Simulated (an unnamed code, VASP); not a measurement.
## GaN: VASP beside the unnamed code

```
Ga N
1.0
     3.20657    0.00000    0.00000
    -1.60329    2.77697    0.00000
     0.00000    0.00000   28.00000
Ga N
1 1
Direct
  0.33333 0.66667 0.50000
  0.66667 0.33333 0.50000
```

Alike in both runs: functional PBE; dispersion D3(BJ); k mesh 12 × 12 × 1; occupations gaussian, width 0.02 eV; no spin polarisation.

The unnamed code relaxed the structure, and its values are those at the end. VASP's run is a single point on that final structure, the one shown.

|  | VASP | unnamed code |
| --- | --- | --- |
| version | VASP 6.6.1 | unnamed code |
| potentials or method | VASP PAW PBE potentials, release 64 (Ga_d, N), cutoff 520 eV | scalar-relativistic, plane waves, PAW |
| valence electrons in the cell | 18 | 18 |

```csv
,VASP,unnamed code,unnamed code less VASP
gap on the k mesh at the Fermi level (eV),2.19,2.19,0.000
least direct gap on the mesh (eV),2.48,2.47,-0.012
```

Time and hardware:

- unnamed code: 5.3 s of wall time on 1 thread of an AMD EPYC 9R45 (Zen 5), started by `dft run input.yaml --threads 1 --pin off --max-ram 3072MiB --backend cpu --events-out ev --progress --plain --runs-dir out`.

Each time is that of a single run on a shared host, so it is rough. The unnamed code's time covers its whole relaxation, of 2 steps. The unnamed code was a development build. These times show the scale of the cost.
